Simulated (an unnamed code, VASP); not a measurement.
Rh in VASP and in the unnamed code

```
Rh
1.0
     2.69174    0.00000    0.00000
    -1.34587    2.33112    0.00000
     0.00000    0.00000    8.79807
Rh
4
Cartesian
  0.0000 0.0000 0.0000
  0.0000 1.5541 2.1995
  0.0000 0.0000 4.3990
  1.3459 0.7770 6.5986
```

Alike in both runs: task relaxation of cell and atoms; functional PBEsol; k mesh 18 × 18 × 6; occupations gaussian, width 0.1 eV; no spin polarisation.

```csv
,VASP,unnamed code
version,VASP 6.6.1,unnamed code
potentials or method,"VASP PAW PBE potentials, release 64 (Rh_pv)","scalar-relativistic, plane waves, PAW"
plane-wave cutoff (eV),600,420
valence electrons in the cell,60,68
```

|  | VASP | unnamed code | unnamed code less VASP |
| --- | --- | --- | --- |
| gap on the k mesh at the Fermi level, each at its own relaxed structure (eV) | none | none | - |
| relaxed volume (Å³/atom) | 13.52 | 13.52 | +0.008 |
| relaxed length of the cell vector where the two differ most in proportion (Å) | 8.725 | 8.727 | +0.0026 |

VASP's potentials were made for PBE, not for PBEsol. A gap of «none» marks a metal or a gap that the smearing closes. VASP's potentials hold 60 valence electrons a cell and the unnamed code's 68, so a difference there can come from the potentials and not from the codes.

How long it took:

- unnamed code: 170 s of wall time on 1 thread of an Intel Xeon at 2.5 GHz (Skylake/Cascade Lake), started by `dft run input.yaml --threads 1 --pin off --max-ram 2560MiB --backend cpu --events-out ev --progress --plain --runs-dir out`.

Each run was timed once on a host shared with other jobs, which can slow it. The unnamed code's time covers its whole relaxation, of 5 steps. The unnamed code was a development build.
